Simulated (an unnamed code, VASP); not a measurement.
**In4TeS in VASP and in the unnamed code**

```
CELL_PARAMETERS angstrom
5.00713 -5.19519 0.00000
5.00713 5.19519 0.00000
0.00000 0.00000 4.57838
ATOMIC_POSITIONS crystal
In 0.82194 0.17806 0.50000
In 0.28401 0.28401 0.00000
In 0.71599 0.71599 0.00000
In 0.17806 0.82194 0.50000
Te 0.50000 0.50000 0.50000
S 0.00000 0.00000 0.00000
```

Change from the starting cell: species swapped into the CaPbI4 type (Cmmm, No. 65).

Alike in both runs: functional PBE; k mesh 4 × 4 × 4; occupations gaussian, width 0.1 eV; no spin polarisation.

The unnamed code relaxed the structure, and its values are those at the end. VASP's run is a single point on that final structure, the one shown.

|  | VASP | unnamed code |
| --- | --- | --- |
| version | VASP 6.6.1 | unnamed code |
| potentials or method | VASP PAW PBE potentials, release 64 (In_d, Te, S) | scalar-relativistic, plane waves, PAW |
| plane-wave cutoff (eV) | 520 | 420 |
| valence electrons in the cell | 64 | 74 |

```tsv
	VASP	unnamed code	unnamed code less VASP
gap on the k mesh at the Fermi level (eV)	none	none	-
pressure (GPa)	0.0	0.1	+0.02
rms of the force components (eV/Å)	0.013	0.013	-0.0004
```

A gap of «none» marks a metal or a gap that the smearing closes. VASP's potentials hold 64 valence electrons a cell and the unnamed code's 74, so a difference there can come from the potentials and not from the codes.

Spin-orbit coupling is off throughout.

Run times:

- unnamed code: 155 s of wall time on 1 thread of an Intel Xeon at 2.5 GHz (Skylake/Cascade Lake), started by `dft run input.yaml --threads 1 --pin off --max-ram 2560MiB --backend cpu --events-out ev --progress --plain --runs-dir out`.

Each time is that of a single run on a host shared with other jobs, which can slow it. The unnamed code's time covers its whole relaxation, of 6 steps. The unnamed code was a development build. These times show the scale of the cost.
